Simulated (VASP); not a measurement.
The system is SmHf2H.

```
CELL_PARAMETERS angstrom
3.37345 0.00000 0.00000
0.00000 3.37345 0.00000
0.00000 0.00000 7.89113
ATOMIC_POSITIONS crystal
Sm 0.00000 0.00000 0.50000
Hf 0.50000 0.50000 0.80134
Hf 0.50000 0.50000 0.19866
H 0.00000 0.00000 0.00000
```

The cell was built from a structure type or drawn by symmetry, and may not be a known phase.

```yaml
Program: VASP 6.6.1
Task: relaxation of cell and atoms
Functional: PBE
Potentials_or_basis: VASP PAW PBE potentials, release 64 (Sm_3, Hf_pv, H), 4f in core
Cutoff: 500 eV
k_mesh: 6 × 6 × 3
Occupations: gaussian, width 0.2 eV
Spin: no spin polarisation
```

At the start: pressure -7.2 GPa; volume 22.45 Å³/atom.

**Question.** How do energy, volume and symmetry change on relaxing?

**Answer.** Over 7 steps the energy falls by 145.1 meV/atom and the volume is 19.60 Å³/atom (-12.7 %); space group P4/mmm (No. 123, to 0.1 Å) before and after.

Step by step:
```tsv
step	energy change (eV)	largest force (eV/Å)	pressure (GPa)	volume (Å³)
1	0.0000	0.7810	-7.25	89.80
2	-0.4036	0.9739	1.52	77.20
3	-0.4038	0.9773	1.74	76.98
4	-0.5189	0.6119	1.15	77.04
5	-0.5755	0.1677	0.80	77.04
6	-0.5757	0.1343	0.79	77.04
7	-0.5802	0.0059	-0.49	78.40
```

Final structure:
```
Sm Hf H
1.0
     3.11635    0.00000    0.00000
     0.00000    3.11635    0.00000
     0.00000    0.00000    8.07276
Sm Hf H
1 2 1
Direct
  0.00000 0.00000 0.50000
  0.50000 0.50000 0.82371
  0.50000 0.50000 0.17629
  0.00000 0.00000 0.00000
```

Timing: the PBE cell relaxation behind this (4 atoms in its input) took 1.8 min of wall time on one MPI rank of Intel Xeon 6975P-C (Granite Rapids). Command: `mpirun -np 1 vasp_std > vasp.out`. The host was shared with other jobs.
